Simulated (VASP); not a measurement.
A run of VASP 6.6.1 is set up as follows.

INCAR

```
SYSTEM = BaO
PREC     = Accurate       ! precision mode
ENCUT    = 600            ! plane-wave cutoff, eV
EDIFF    = 1E-6           ! SCF threshold, eV
ISMEAR   = 0              ! smearing method
SIGMA    = 0.02           ! smearing width, eV
LREAL    = .False.        ! projectors in reciprocal space
LASPH    = .True.         ! aspherical terms in the spheres
NELM     = 120            ! most SCF steps
ALGO     = Normal         ! electronic algorithm
ISIF     = 2              ! what is computed and relaxed
LWAVE    = .False.        ! write WAVECAR
LCHARG   = .True.         ! write CHGCAR
GGA      = PS             ! functional
LELF     = .True.         ! ELF
LVHAR    = .True.       
NBANDS   = 15             ! bands
GGA_COMPAT= .False.
```

The input KPOINTS:

```
regular mesh
0
Gamma
  10 10 10
  0 0 0
```

POSCAR

```
BaO
1.0
    0.0000000000      2.7500000000      2.7500000000
    2.7500000000      0.0000000000      2.7500000000
    2.7500000000      2.7500000000      0.0000000000
Ba O
1 1
Direct
    0.0000000000      0.0000000000      0.0000000000
    0.5018181818      0.5018181818      0.4981818182
```

Potentials or basis: VASP PAW PBE potentials, release 64 (Ba_sv, O).

Command:

```console
$ cat potpaw_PBE.64/Ba_sv/POTCAR potpaw_PBE.64/O/POTCAR > POTCAR
$ mpirun -np 1 vasp_std > vasp.out
```

Q: What does it give for the band gap on the k mesh?

A: 1.79 eV.

Q: Predict the pressure.

A: 1.4 GPa.

Q: What does it give for the largest force?

A: 0.006 eV/Å.

Forces in eV/Å, atoms in the order of the input:
```
Ba   0.000  0.000  0.006
O    0.000  0.000 -0.006
```

Caveat: the PAW data sets were made with another functional, which shifts forces and pressure a little; spin-orbit coupling is left out, which moves the levels of the heavy elements. A k mesh can miss the band edges.

Time and hardware: the PBEsol single point behind this (2 atoms in its input) took 83 s on one MPI rank of Intel Xeon 8259CL. The host was shared with other jobs.
